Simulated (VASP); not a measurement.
# La2Mg3Au2S (a cell with a defect) in VASP: single point with RPBE

Aim: the single point of La2Mg3Au2S (a cell with a defect) with RPBE.

All numbers are computed with VASP 6.6.1; they aren't measurements. Logs are shortened: lines on timing, memory, paths and dates and some standing lists are left out, and cuts for length are marked.

## 1. The cell of the first run

The cell holds a defect, 8 atoms: a = 4.602 Å, b = 5.832 Å, c = 8.266 Å, α = 88.77°, β = 93.84°, γ = 67.20°.

## 2. Single point, RPBE

Contents of INCAR:

```
PREC = Accurate
ENCUT = 520
EDIFF = 1E-6
ISMEAR = 1
SIGMA = 0.0105
LREAL = False
LASPH = True
NELM = 200
ALGO = Normal
ISIF = 2
LWAVE = False
LCHARG = False
GGA = RP
NBANDS = 38
GGA_COMPAT = False
LMAXMIX = 6
```

Contents of KPOINTS:

```
Automatic mesh
0
Gamma
  4 4 3
  0.5 0.5 0.5
```

Contents of POSCAR:

```
La2Mg3Au2S
1.0
    4.5998780000      0.0154520000      0.1542150000
    2.2817920000     -5.3666540000     -0.0630370000
   -0.2762590000     -0.2137720000     -8.2581270000
Au La Mg S
2 2 3 1
Direct
    0.7773390000      0.4249320000      0.7474540000
    0.2181110000      0.5455380000      0.2669880000
    0.0835760000      0.8671160000      0.7429010000
    0.9399440000      0.1006850000      0.2384350000
    0.3504820000      0.2833400000      0.9318790000
    0.6591070000      0.6851710000      0.4429810000
    0.6806640000      0.6872540000      0.0450530000
    0.3765300000      0.2783720000      0.5475120000
```

Potentials or basis: VASP PAW PBE potentials, release 64 (Au, La, Mg, S).

On the command line:

```bash
$ cat potpaw_PBE.64/Au/POTCAR potpaw_PBE.64/La/POTCAR potpaw_PBE.64/Mg/POTCAR potpaw_PBE.64/S/POTCAR > POTCAR
$ mpirun -np 1 vasp_std > vasp.out
```

OUTCAR:

```text
PREC = Accurate
   ENCUT = 520
   EDIFF = 1E-6
   ISMEAR = 1
   LREAL = False
   LASPH = True
   NELM = 200
   ISIF = 2
   GGA = RP

 ion  position               nearest neighbor table
   1  0.777  0.425  0.747-   5 2.77   8 2.78   6 2.82   7 2.89   5 2.91   3 3.00   8 3.15   3 3.23
                             3 3.39
   2  0.218  0.546  0.267-   8 2.66   6 2.80   7 2.81   6 2.89   4 2.98   5 3.17   7 3.23   4 3.31
                             4 3.36
   3  0.084  0.867  0.743-   1 3.00   1 3.23   1 3.39   7 3.41   5 3.44   5 3.47   6 3.49   7 3.58
                             6 3.62
   4  0.940  0.101  0.238-   2 2.98   2 3.31   2 3.36   5 3.41   7 3.45   7 3.47   6 3.54   6 3.60
                             5 3.63   6 3.64
   5  0.350  0.283  0.932-   1 2.77   1 2.91   2 3.17   8 3.19   7 3.28   7 3.29   7 3.38   4 3.41
                             3 3.44   3 3.47   4 3.63
   6  0.659  0.685  0.443-   2 2.80   1 2.82   2 2.89   7 3.30   3 3.49   4 3.54   4 3.60   3 3.62
                             4 3.64
   7  0.681  0.687  0.045-   2 2.81   1 2.89   2 3.23   5 3.28   5 3.29   6 3.30   5 3.38   3 3.41
                             4 3.45   4 3.47   3 3.58
   8  0.377  0.278  0.548-   2 2.66   1 2.78   1 3.15   5 3.19

  LATTYP: Found a triclinic cell.
 ALAT       =     5.8641100032
 B/A-ratio  =     0.9945140770
 C/A-ratio  =     1.4095082487
 COS(alpha) =     0.0215219289
 COS(beta)  =     0.0739641023
 COS(gamma) =     0.6903158186

  Lattice vectors:

 A1 = (   2.3180860000,   5.3821060000,   0.2172520000)
 A2 = (  -2.2817920000,   5.3666540000,   0.0630370000)
 A3 = (   0.2762590000,   0.2137720000,   8.2581270000)

Analysis of symmetry for initial positions (statically):
=====================================================================
 Subroutine PRICEL returns:
 Original cell was already a primitive cell.

 Routine SETGRP: Setting up the symmetry group for a
 triclinic supercell.

 Subroutine GETGRP returns: Found  1 space group operations
 (whereof  1 operations were pure point group operations)
 out of a pool of  2 trial point group operations.

The static configuration has the point symmetry C_1 .

Analysis of symmetry for dynamics (positions and initial velocities):
=====================================================================
 Subroutine PRICEL returns:
 Original cell was already a primitive cell.

 Routine SETGRP: Setting up the symmetry group for a
 triclinic supercell.

 Subroutine GETGRP returns: Found  1 space group operations
 (whereof  1 operations were pure point group operations)
 out of a pool of  2 trial point group operations.

The dynamic configuration has the point symmetry C_1 .

 Subroutine INISYM returns: Found  1 space group operations
 (whereof  1 operations are pure point group operations),
 and found     1 'primitive' translations

----------------------------------------------------------------------------------------

                                     Primitive cell

  volume of cell :     203.7853

  direct lattice vectors                    reciprocal lattice vectors
     4.599878000  0.015452000  0.154215000     0.217410324  0.092552014 -0.009668850
     2.281792000 -5.366654000 -0.063037000     0.000464399 -0.186194823  0.004804352
    -0.276259000 -0.213772000 -8.258127000     0.004056448  0.003149633 -0.121310066

  length of vectors
     4.602488310  5.831939947  8.265511421     0.236488078  0.186257374  0.121418726

  position of ions in fractional coordinates (direct lattice)
     0.777339000  0.424932000  0.747454000
     0.218111000  0.545538000  0.266988000
     0.083576000  0.867116000  0.742901000
     0.939944000  0.100685000  0.238435000
     0.350482000  0.283340000  0.931879000
     0.659107000  0.685171000  0.442981000
     0.680664000  0.687254000  0.045053000
     0.376530000  0.278372000  0.547512000

  ion indices of the primitive-cell ions
   primitive index   ion index
                 1           1
                 2           2
                 3           3
                 4           4
                 5           5
                 6           6
                 7           7
                 8           8

----------------------------------------------------------------------------------------

 KPOINTS: Automatic mesh

Automatic generation of k-mesh.
 Grid dimensions read from file:
 generate k-points for:    4    4    3

 Generating k-lattice:

  Cartesian coordinates                     Fractional coordinates (reciprocal lattice)
     0.054352581  0.023138003 -0.002417212     0.250000000  0.000000000  0.000000000
     0.000116100 -0.046548706  0.001201088    -0.000000000  0.250000000 -0.000000000
     0.001352149  0.001049878 -0.040436689     0.000000000  0.000000000  0.333333333

  Length of vectors
     0.059122019  0.046564344  0.040472909

  Shift w.r.t. Gamma in fractional coordinates (k-lattice)
     0.500000000  0.500000000  0.500000000

 Subroutine IBZKPT returns following result:
 ===========================================

 Found     24 irreducible k-points:

 Following reciprocal coordinates:
            Coordinates               Weight
  0.125000  0.125000  0.166667      2.000000
  0.375000  0.125000  0.166667      2.000000
 -0.375000  0.125000  0.166667      2.000000
 -0.125000  0.125000  0.166667      2.000000
  0.125000  0.375000  0.166667      2.000000
  0.375000  0.375000  0.166667      2.000000
[... 16 lines left out ...]
 -0.375000  0.375000  0.500000      2.000000
 -0.125000  0.375000  0.500000      2.000000
   k-points           NKPTS =     24   k-points in BZ     NKDIM =     24   number of bands    NBANDS=     38
   number of dos      NEDOS =    301   number of ions     NIONS =      8
   total plane-waves  NPLWV = 110592
   dimension x,y,z NGX =    36 NGY =   48 NGZ =   64
   dimension x,y,z NGXF=    72 NGYF=   96 NGZF=  128
   ions per type =               2   2   3   1
   NGX,Y,Z   is equivalent  to a cutoff of  13.00, 13.68, 12.87 a.u.
   NGXF,Y,Z  is equivalent  to a cutoff of  26.01, 27.37, 25.74 a.u.
 SYSTEM =  unknown system
   PREC   = accura    normal or accurate (medium, high low for compatibility)
   ISTART =      0    job   : 0-new  1-cont  2-samecut
   ICHARG =      2    charge: 1-file 2-atom 10-const
   ISPIN  =      1    spin polarized calculation?
   LNONCOLLINEAR =      F non collinear calculations
   LSORBIT =      F    spin-orbit coupling
   LASPH  =      T    aspherical Exc in radial PAW
   ENCUT  =  520.0 eV  38.22 Ry    6.18 a.u.   8.56 10.84 15.37*2*pi/ulx,y,z
   NELM   =    200;   NELMIN=  2; NELMDL= -5     # of ELM steps
   EDIFF  = 0.1E-05   stopping-criterion for ELM
   LREAL  =      F    real-space projection
   EDIFFG = 0.1E-04   stopping-criterion for IOM
   NSW    =      0    number of steps for IOM
   IBRION =     -1    ionic relax: 0-MD 1-quasi-New 2-CG
   NFREE  =      0    steps in history (QN), initial steepest desc. (CG)
   ISIF   =      2    stress and relaxation
   ISYM   =      2    0-nonsym 1-usesym 2-fastsym
   POTIM  = 0.5000    time-step for ionic-motion
   TEBEG  =    0.0;   TEEND  =   0.0 temperature during run
   PSTRESS=    0.0 pullay stress
   NELECT =      56.0000    total number of electrons
   NUPDOWN=      -1.0000    fix difference up-down
   EMIN   =  10.00;   EMAX   =-10.00  energy-range for DOS
   EFERMI =   0.00;   METHOD = LEGACY
   ISMEAR =     1;   SIGMA  =   0.01  broadening in eV -4-tet -1-fermi 0-gaus
   EFERMI_NEDOS =   21; number of points for ismear=-14 and -15
   IALGO  =     38    algorithm
   IMIX   =      4    mixing-type and parameters
     AMIX     =   0.40;   BMIX     =  1.00
     AMIX_MAG =   1.60;   BMIX_MAG =  1.00
  volume/ion in A,a.u.               =      25.47       171.90
  Fermi-wavevector in a.u.,A,eV,Ry     =   1.064339  2.011309 15.412910  1.132817
  Thomas-Fermi vector in A             =   2.199854
   LORBIT       =      0    0 simple, 1 ext, 2 COOP (PROOUT), +10 PAW based schemes
   GGA     = RP    functional components
   LHFCALC =     F    Hartree Fock is set to
   AEXX    =    0.0000 exact exchange contribution
   IVDW    =     0    specifies the selected vdW correction
   LEPSILON=     F    determine dielectric tensor
   LRPA    =     F    only Hartree local field effects (RPA)
 non-spin polarized calculation
 Methfessel and Paxton  Order N= 1 SIGMA  =   0.01
  energy-cutoff  :      520.00
  volume of cell :      203.79
 maximum number of plane-waves:      5510
 NGX is ok and might be reduce to    36
   NGX = 17   NGY = 21   NGZ = 31

 number of electron      56.0000000 magnetization

 Free energy of the ion-electron system (eV)
  ---------------------------------------------------
  ext. energy  EPLUGINS =         0.00000000
  ---------------------------------------------------
  free energy    TOTEN  =       -26.08597554 eV

  energy without entropy =      -26.08593284  energy(sigma->0) =      -26.08596130

 E-fermi :   6.0769     XC(G=0):  -9.4810

 val. band max:        6.0718899667   @ k =  -0.3750   0.3750   0.5000
 cond. band min:       6.0822205841   @ k =   0.1250   0.3750   0.1667
 fundamental gap:      0.0103306174
 Fermi energy:         6.0769113416

 k-point     1 :       0.1250    0.1250    0.1667
  band No.  band energies     occupation
      1     -27.3139      2.00000
      2     -27.2831      2.00000
      3     -11.1395      2.00000
      4     -11.0565      2.00000
      5     -11.0212      2.00000
      6     -10.9527      2.00000
[... 30 lines left out ...]
     37       7.3795      0.00000
     38       7.4069      0.00000

 k-point     2 :       0.3750    0.1250    0.1667
  band No.  band energies     occupation
      1     -27.3100      2.00000
      2     -27.2794      2.00000
      3     -11.1237      2.00000
      4     -11.0604      2.00000
      5     -11.0269      2.00000
      6     -11.0162      2.00000
[... 30 lines left out ...]
     37       7.4121      0.00000
     38       7.4469      0.00000
[... 859 lines left out ...]
     37       7.4111      0.00000
     38       7.4468      0.00000

 k-point    24 :      -0.1250    0.3750    0.5000
  band No.  band energies     occupation
      1     -27.3117      2.00000
      2     -27.2826      2.00000
      3     -11.1498      2.00000
      4     -11.0898      2.00000
      5     -11.0167      2.00000
      6     -10.9976      2.00000
[... 30 lines left out ...]
     37       7.3904      0.00000
     38       7.4256      0.00000

------------------------ aborting loop because EDIFF is reached ----------------------------------------

  FORCE on cell =-STRESS in cart. coord.  units (eV):
  Direction    XX          YY          ZZ          XY          YZ          ZX
  --------------------------------------------------------------------------------------
  -------------------------------------------------------------------------------------
  Total       -1.7255274      2.2094541     -1.7213093     -0.1666272     -2.2019587     -1.8792556
  in kB      -13.5662405     17.3709134    -13.5330781     -1.3100370    -17.3119835    -14.7748649
  external PRESSURE =      -3.2428018 kB  Pullay stress =       0.0000000 kB

 VOLUME and BASIS-vectors are now :
 -----------------------------------------------------------------------------
  energy-cutoff  :      520.00
  volume of cell :      203.79
      direct lattice vectors                 reciprocal lattice vectors
     4.599878000  0.015452000  0.154215000     0.217410324  0.092552014 -0.009668850
     2.281792000 -5.366654000 -0.063037000     0.000464399 -0.186194823  0.004804352
    -0.276259000 -0.213772000 -8.258127000     0.004056448  0.003149633 -0.121310066

 POSITION                                       TOTAL-FORCE (eV/Angst)
 -----------------------------------------------------------------------------------
      4.33878     -2.42824     -6.07948         0.089451     -1.196497     -0.639994
      2.17433     -2.98142     -2.20557         0.000283     -0.041930      0.656148
      2.15778     -4.81103     -6.17674        -0.294665      0.217734      0.691584
      4.48750     -0.57679     -1.83042         0.099431     -0.551908     -0.061606
      2.00126     -1.71438     -7.65939         0.141792      0.213488     -0.230247
      4.47285     -3.76159     -3.59974         0.095568      0.046159     -0.127638
      4.68670     -3.68737     -0.31041        -0.220958     -0.011270     -0.172464
      2.21592     -1.60515     -4.48090         0.089099      1.324224     -0.115784
 -----------------------------------------------------------------------------------
    total drift:                               -0.000186      0.000288     -0.000064

  FREE ENERGIE OF THE ION-ELECTRON SYSTEM (eV)
  ---------------------------------------------------
  free  energy   TOTEN  =       -26.0859755377 eV

  energy  without entropy=      -26.0859328382  energy(sigma->0) =      -26.08596130
```

It took 4.2 min on 1 thread of AMD EPYC 7R43 (Zen 3), shared host; peak memory 0.42 GiB.

Results:

```yaml
Free_energy: -26.0860 eV
Pressure: -0.3 GPa
Largest_force: 1.360 eV/Å
Band_gap_on_the_k_mesh: zero (bands 28 and 29 overlap by 0.39 eV)
```

Forces in eV/Å, atoms in the order of the input:
```
Au   0.089 -1.196 -0.640
Au   0.000 -0.042  0.656
La  -0.295  0.218  0.692
La   0.099 -0.552 -0.062
Mg   0.142  0.213 -0.230
Mg   0.096  0.046 -0.128
Mg  -0.221 -0.011 -0.172
S    0.089  1.324 -0.116
```

Stress tensor (GPa, compression positive):
```
-1.36 -0.13 -1.48
-0.13  1.74 -1.73
-1.48 -1.73 -1.35
```

Levels at points of the mesh, in eV from the Fermi level:
```csv
k point,band 25,band 26,band 27,band 28,band 29,band 30,band 31,band 32
"(0.12, 0.12, 0.17)",-1.57,-1.06,-0.37,-0.19,-0.12,0.41,0.62,0.87
```

Caveat: the k points lie up to 0.37 Å⁻¹ apart; the PAW data sets were made with another functional, which shifts forces and pressure a little; spin-orbit coupling is left out, which moves the levels of the heavy elements.
